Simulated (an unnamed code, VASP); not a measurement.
## One calculation of CdBi3O, two programs

```
Cd Bi O
1.0
     4.67508    0.00000    0.00000
     0.00000    4.67508    0.00000
     0.00000    0.00000    4.67508
Cd Bi O
1 3 1
Direct
  0.50000 0.50000 0.50000
  0.50000 0.00000 0.00000
  0.00000 0.50000 0.00000
  0.00000 0.00000 0.50000
  0.00000 0.00000 0.00000
```

Change from the starting cell: species swapped into the EuH3Pd type (Pm-3m, No. 221).

Alike in both runs: task relaxation of cell and atoms; functional PBE; k mesh 4 × 4 × 4; occupations gaussian, width 0.1 eV; no spin polarisation.

```csv
,VASP,unnamed code
version,VASP 6.6.1,unnamed code
potentials or method,"VASP PAW PBE potentials, release 64 (Cd, Bi_d, O), cutoff 600 eV","scalar-relativistic, plane waves, PAW"
valence electrons in the cell,63,71
```

VASP gave:

| Item | Value |
| --- | --- |
| gap on the k mesh at the Fermi level, each at its own relaxed structure (eV) | none |
| relaxed volume (Å³/atom) | 25.14 |
| relaxed length of the cell vector where the two differ most in proportion (Å) | 5.009 |

Q: What did the unnamed code give for the same quantities?

A: gap on the k mesh at the Fermi level, each at its own relaxed structure (eV): none; relaxed volume (Å³/atom): 25.07; relaxed length of the cell vector where the two differ most in proportion (Å): 5.004.

A gap of «none» marks a metal or a gap that the smearing closes. VASP's potentials hold 63 valence electrons a cell and the unnamed code's 71, so a difference there can come from the potentials and not from the codes.

Neither program's run includes spin-orbit coupling. Noted on VASP's run: the volume moved by over 15 %.

Time and hardware:

- unnamed code: 37 s of wall time on 1 thread of an Intel Xeon at 2.7 GHz, started by `dft run input.yaml --threads 1 --pin off --max-ram 2560MiB --backend cpu --events-out ev --progress --plain --runs-dir out`.

Each time is that of a single run on a host shared with other jobs, which can slow it. The unnamed code's time covers its whole relaxation, of 7 steps. The unnamed code was a development build.
